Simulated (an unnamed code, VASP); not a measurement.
# ZrN: VASP beside the unnamed code

```xyz
2
Lattice="0.0000 2.1148 2.1148 2.1148 0.0000 2.1148 2.1148 2.1148 0.0000" Properties=species:S:1:pos:R:3 pbc="T T T"
Zr    0.0000    0.0000    0.0000
N     2.1148    2.1148    2.1148
```

Change from the starting cell: volume scaled by 0.78, to set the pressure.

Alike in both runs: task single point; functional PBE; k mesh 17 × 17 × 17; occupations fermi-dirac, width 0.08 eV; no spin polarisation.

```csv
,VASP,unnamed code
version,VASP 6.6.1,unnamed code
potentials or method,"VASP PAW PBE potentials, release 64 (Zr_sv, N)","PAW with the unnamed code's default frozen-core files, scalar-relativistic"
plane-wave cutoff (eV),600,420
valence electrons in the cell,17,17
```

The unnamed code gave:

- pressure (GPa): 105.2

Q: Estimate VASP's values.

A: Pressure (GPa): 105.7.

Both programs put the cell under a high pressure, so it lies far from rest at this level. With one functional, cell and mesh, what is left measures potentials, basis and numerics.

Noted on VASP's run: the cell as given lies far from equilibrium.

How long it took:

- unnamed code: 1.7 s of wall time on 1 thread of an Intel Xeon Platinum 8488C (Sapphire Rapids), started by `dft run input.yaml --threads 1 --pin off --max-ram 3584MiB --backend cpu --events-out ev --progress --plain --runs-dir out`.

Each time is that of a single run on a host shared with other jobs, which can slow it. A time includes anything else that the run computed. The unnamed code was a development build. These times show the scale of the cost.
